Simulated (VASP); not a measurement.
Wanted: the native input for a VASP 6.6.1 run.

| Item | Value |
| --- | --- |
| Task | single point |
| Functional | PBEsol |
| Potentials or basis | VASP PAW PBE potentials, release 64 (Se) |
| Cutoff | 500 eV |
| k mesh | 20 × 20 × 20 |
| Occupations | gaussian, width 0.1 eV |
| Spin | no spin polarisation |
| Dipole correction | no |
| Further INCAR settings | ALGO = Normal; EDIFF = 1e-06; NBANDS = 9 |

The structure of Se lies in POSCAR:

```
Se
1.0
   -1.5717138877      1.5717138877      1.5717138877
    1.5717138877     -1.5717138877      1.5717138877
    1.5717138877      1.5717138877     -1.5717138877
Se
1
Direct
    0.0000000000      0.0000000000      0.0000000000
```

This isn't the form of Se at room conditions, which is trigonal, of chains.

One way to write it, as run:

INCAR

```
SYSTEM = Se
PREC = Accurate ; ENCUT = 500
EDIFF = 1E-6 ; ISMEAR = 0
SIGMA = 0.1 ; LREAL = .False.
LASPH = .True. ; NELM = 120
ALGO = Normal ; ISIF = 2
LWAVE = .False. ; LCHARG = .False.
GGA = PS ; NBANDS = 9
GGA_COMPAT = .False.
```

KPOINTS

```
Automatic mesh
0
Gamma
  20 20 20
  0 0 0
```

Potentials or basis: VASP PAW PBE potentials, release 64 (Se).

The run is started by

```bash
$ cat potpaw_PBE.64/Se/POTCAR > POTCAR
$ mpirun -np 1 vasp_std > vasp.out
```

It gave:

```
Pressure               : 30.4 GPa
Band gap on the k mesh : zero (bands 3 and 4 overlap by 10.08 eV)
```

Caveat: the cell stands under pressure; the PAW data sets were made with another functional, which shifts forces and pressure a little.

Wall time 14 s on 1 thread of Intel Xeon 8259CL, with other jobs on the host, peak memory 0.15 GiB.
